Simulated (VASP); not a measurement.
# RuSe (P-6m2) in VASP: single point with LDA+U

Aim: the single point of RuSe with LDA+U.

All numbers are computed with VASP 6.6.1; they aren't measurements. Logs are shortened: lines on timing, memory, paths and dates and some standing lists are left out, and cuts for length are marked.

**1. The cell of the first run**

The structure is hexagonal, space group P-6m2 (No. 187). The conventional cell has a = 3.542 Å, b = 3.542 Å, c = 3.457 Å, α = 90.00°, β = 90.00°, γ = 120.00°. Ru (site symmetry -6m2) has 6 Se at 2.68 Å and 8 Ru at 3.46 to 3.54 Å within 3.6 Å. Se (site symmetry -6m2) has 6 Ru at 2.68 Å and 8 Se at 3.46 to 3.54 Å within 3.6 Å.

**2. Single point, LDA+U, collinear spin, antiferromagnetic start**

Input file INCAR:

```
SYSTEM = RuSe
ALGO = Normal ; EDIFF = 1E-6
ENCUT = 500 ; GGA_COMPAT = .FALSE.
ISIF = 2 ; ISMEAR = 0
ISPIN = 2 ; LASPH = .TRUE.
LCHARG = .TRUE. ; LDAU = .TRUE.
LDAUJ = 0.9 0 ; LDAUL = 2 -1
LDAUPRINT = 1 ; LDAUTYPE = 1
LDAUU = 6 0 ; LELF = .TRUE.
LMAXMIX = 4 ; LORBIT = 11
LREAL = .FALSE. ; LVHAR = .TRUE.
LWAVE = .FALSE. ; MAGMOM = 2.54 -2.54 0 0
NBANDS = 32 ; NELM = 200
PREC = Accurate ; SIGMA = 0.05
```

Input file KPOINTS:

```
k-points
0
G
  6 6 3
  0 0 0
```

Input file POSCAR:

```
RuSe
1.0
    3.5420773600      0.0000000000      0.0000000000
   -1.7710386800      3.0675289800      0.0000000000
    0.0000000000      0.0000000000      6.9137840400
Ru Se
2 2
Direct
    0.0000000000      0.0000000000      0.0000000000
    0.0000000000      0.0000000000      0.5000000000
    0.6666666667      0.3333333333      0.2500000000
    0.6666666667      0.3333333333      0.7500000000
```

Potentials or basis: VASP PAW LDA potentials, release 64 (Ru_pv, Se).

Command:

```
> cat potpaw_LDA.64/Ru_pv/POTCAR potpaw_LDA.64/Se/POTCAR > POTCAR
> mpirun -np 1 vasp_std > vasp.out
```

OUTCAR:

```text
SYSTEM = RuSe
   EDIFF = 1E-6
   ENCUT = 500
   ISIF = 2
   ISMEAR = 0
   ISPIN = 2
   LASPH = .TRUE.
   LORBIT = 11
   LREAL = .FALSE.
   NELM = 200
   PREC = Accurate

 ion  position               nearest neighbor table
   1  0.000  0.000  0.000-   3 2.68   4 2.68   3 2.68   4 2.68   3 2.68   4 2.68
   2  0.000  0.000  0.500-   3 2.68   4 2.68   3 2.68   4 2.68   3 2.68   4 2.68
   3  0.667  0.333  0.250-   1 2.68   2 2.68   1 2.68   2 2.68   1 2.68   2 2.68
   4  0.667  0.333  0.750-   1 2.68   2 2.68   1 2.68   2 2.68   1 2.68   2 2.68

  LATTYP: Found a hexagonal cell.
 ALAT       =     3.5420773600
 C/A-ratio  =     1.9519009150

  Lattice vectors:

 A1 = (   3.5420773600,   0.0000000000,   0.0000000000)
 A2 = (  -1.7710386800,   3.0675289800,   0.0000000000)
 A3 = (   0.0000000000,   0.0000000000,   6.9137840400)

Analysis of symmetry for initial positions (statically):
=====================================================================
 Subroutine PRICEL returns following result:

  LATTYP: Found a hexagonal cell.
 ALAT       =     3.5420773600
 C/A-ratio  =     0.9759504575
[... 12 lines left out ...]
 Subroutine GETGRP returns: Found 12 space group operations
 (whereof 12 operations were pure point group operations)
 out of a pool of 24 trial point group operations.

The static configuration has the point symmetry D_3h.

Analysis of symmetry for dynamics (positions and initial velocities):
=====================================================================
 Subroutine PRICEL returns following result:

  LATTYP: Found a hexagonal cell.
 ALAT       =     3.5420773600
 C/A-ratio  =     0.9759504575
[... 12 lines left out ...]
 Subroutine GETGRP returns: Found 12 space group operations
 (whereof 12 operations were pure point group operations)
 out of a pool of 24 trial point group operations.

The dynamic configuration has the point symmetry D_3h.

Analysis of structural, dynamic, and magnetic symmetry:
=====================================================================
 Subroutine PRICEL returns following result:

  LATTYP: Found a hexagonal cell.
 ALAT       =     3.5420773600
 C/A-ratio  =     0.9759504575
[... 12 lines left out ...]
 Subroutine GETGRP returns: Found 12 space group operations
 (whereof 12 operations were pure point group operations)
 out of a pool of 24 trial point group operations.

The overall configuration has the point symmetry D_3h.

 Subroutine INISYM returns: Found 12 space group operations
 (whereof 12 operations are pure point group operations),
[... 193 lines left out ...]
  o =  0.8774  v =  0.0000  0.0000  0.0000  0.0000  0.0000  0.0000 -1.0000  0.0000 -0.0000 -0.0000      0.0000  0.0000  0.0000  0.0000  0.0000  0.0000  0.0000  0.0000  0.0000  0.0000
  o =  0.8861  v =  0.0000  0.0000  0.0000  0.0000  0.0000  0.0000  0.0000  1.0000 -0.0000  0.0000      0.0000  0.0000  0.0000  0.0000  0.0000  0.0000  0.0000  0.0000  0.0000  0.0000

 number of electron      39.9999999 magnetization       0.0000000

 Free energy of the ion-electron system (eV)
  ---------------------------------------------------
  ext. energy  EPLUGINS =         0.00000000
  ---------------------------------------------------
  free energy    TOTEN  =       -17.60621930 eV

  energy without entropy =      -17.60591809  energy(sigma->0) =      -17.60606869

 E-fermi :   7.5160     XC(G=0): -11.6165

 val. band max:        7.4458245076   @ k =   0.3333   0.3333   0.3333
 cond. band min:       7.5919972978   @ k =   0.1667   0.1667   0.0000
 fundamental gap:      0.1461727902
 Fermi energy:         7.5159647921

 spin component 1

 k-point     1 :       0.0000    0.0000    0.0000
  band No.  band energies     occupation
      1     -35.9785      1.00000
      2     -35.9785      1.00000
      3     -35.8843      1.00000
      4     -34.0741      1.00000
      5     -34.0741      1.00000
      6     -34.0264      1.00000
[... 479 lines left out ...]
     31      17.4970      0.00000
     32      17.5454      0.00000
 Fermi energy:         7.5159647921

 spin component 2

 k-point     1 :       0.0000    0.0000    0.0000
  band No.  band energies     occupation
      1     -35.9785      1.00000
      2     -35.9785      1.00000
      3     -35.8843      1.00000
      4     -34.0741      1.00000
      5     -34.0741      1.00000
      6     -34.0264      1.00000
[... 479 lines left out ...]
     31      17.4970      0.00000
     32      17.5454      0.00000

------------------------ aborting loop because EDIFF is reached ----------------------------------------

  FORCE on cell =-STRESS in cart. coord.  units (eV):
  Direction    XX          YY          ZZ          XY          YZ          ZX
  --------------------------------------------------------------------------------------
  -------------------------------------------------------------------------------------
  Total       -2.4819337     -2.4819337     -2.8094370      0.0000000      0.0000000      0.0000000
  in kB      -52.9344285    -52.9344286    -59.9193866      0.0000000      0.0000000      0.0000000
  external PRESSURE =     -55.2627479 kB  Pullay stress =       0.0000000 kB

 VOLUME and BASIS-vectors are now :
 -----------------------------------------------------------------------------
  energy-cutoff  :      500.00
  volume of cell :       75.12
      direct lattice vectors                 reciprocal lattice vectors
     3.542077360  0.000000000  0.000000000     0.282320203  0.162997645  0.000000000
    -1.771038680  3.067528980  0.000000000     0.000000000  0.325995290  0.000000000
     0.000000000  0.000000000  6.913784040     0.000000000  0.000000000  0.144638594

 POSITION                                       TOTAL-FORCE (eV/Angst)
 -----------------------------------------------------------------------------------
      0.00000      0.00000      0.00000         0.000000      0.000000      0.000000
      0.00000      0.00000      3.45689         0.000000     -0.000000     -0.000000
      1.77104      1.02251      1.72845        -0.000000     -0.000000     -0.000000
      1.77104      1.02251      5.18534         0.000000     -0.000000     -0.000000
 -----------------------------------------------------------------------------------
    total drift:                               -0.000000      0.000000      0.000000

  FREE ENERGIE OF THE ION-ELECTRON SYSTEM (eV)
  ---------------------------------------------------
  free  energy   TOTEN  =       -17.6062192977 eV

  energy  without entropy=      -17.6059180899  energy(sigma->0) =      -17.60606869

 total charge

# of ion       s       p       d       tot
------------------------------------------
    1        0.233   6.147   5.971  12.351
    2        0.233   6.147   5.971  12.351
    3        1.473   2.314   0.066   3.854
    4        1.473   2.314   0.066   3.854
--------------------------------------------------
tot          3.413  16.922  12.074  32.409

 magnetization (x)

# of ion       s       p       d       tot
------------------------------------------
    1       -0.001   0.000   2.750   2.749
    2        0.001  -0.000  -2.750  -2.749
    3        0.000   0.000   0.000   0.000
    4        0.000   0.000   0.000   0.000
--------------------------------------------------
tot          0.000   0.000   0.000   0.000
```

OSZICAR:

```text
N       E                     dE             d eps       ncg     rms          rms(c)
DAV:   1     0.356015793954E+03    0.35602E+03   -0.21390E+04  1856   0.117E+03
DAV:   2    -0.338120341729E+01   -0.35940E+03   -0.34603E+03  2032   0.341E+02
DAV:   3    -0.167418963175E+02   -0.13361E+02   -0.13207E+02  2152   0.659E+01
DAV:   4    -0.168945737302E+02   -0.15268E+00   -0.15259E+00  2128   0.681E+00
[... 12 lines left out ...]
DAV:  17    -0.176062046096E+02   -0.74383E-04   -0.71999E-03  2024   0.213E-01    0.160E-02
DAV:  18    -0.176062186716E+02   -0.14062E-04   -0.11380E-03  2208   0.936E-02    0.837E-03
DAV:  19    -0.176062194913E+02   -0.81968E-06   -0.13019E-04  2312   0.319E-02    0.571E-03
DAV:  20    -0.176062192533E+02    0.23800E-06   -0.19404E-05  1840   0.135E-02    0.310E-03
DAV:  21    -0.176062192977E+02   -0.44443E-07   -0.33658E-07  1104   0.382E-03
   1 F= -.17606219E+02 E0= -.17606069E+02  d E =-.301208E-03  mag=     0.0000
```

stdout:

```text
POSCAR found type information on POSCAR RuSe
 POSCAR found :  2 types and       4 ions
 scaLAPACK will be used
 LDA part: xc-table for (Slater(with rela. corr.)+CA(PZ))
 , standard interpolation
 POSCAR, INCAR and KPOINTS ok, starting setup
 FFT: planning ... GRIDC
 FFT: planning ... GRID_SOFT
 FFT: planning ... GRID
 WAVECAR not read
 entering main loop
```

It took 85 s on 1 thread of Intel Xeon 8481C, shared host; peak memory 0.2 GiB.

What came out:

| Property | Result |
| --- | --- |
| Free energy | -17.6062 eV |
| Pressure | -5.5 GPa |
| Band gap on the k mesh | 0.15 eV |
| Net moment | 0.00 μB per cell |
| Site moments | Ru +2.75, -2.75; Se +0.00 μB |
| Valence electrons inside the program's atomic spheres | Ru 12.35; Se 3.85 |

Eigenvalues of the final occupation matrices:
```
    site  spin  trace               eigenvalues
site 1 d     1   4.39  0.87 0.87 0.88 0.88 0.89
site 1 d     2   1.63  0.28 0.28 0.31 0.31 0.44
site 2 d     1   1.63  0.28 0.28 0.31 0.31 0.44
site 2 d     2   4.39  0.87 0.87 0.88 0.88 0.89
```

Caveat: the cell stands under tension; the antiferromagnetic order is the one typed at the start, and another may lie lower. A k mesh can miss the band edges.
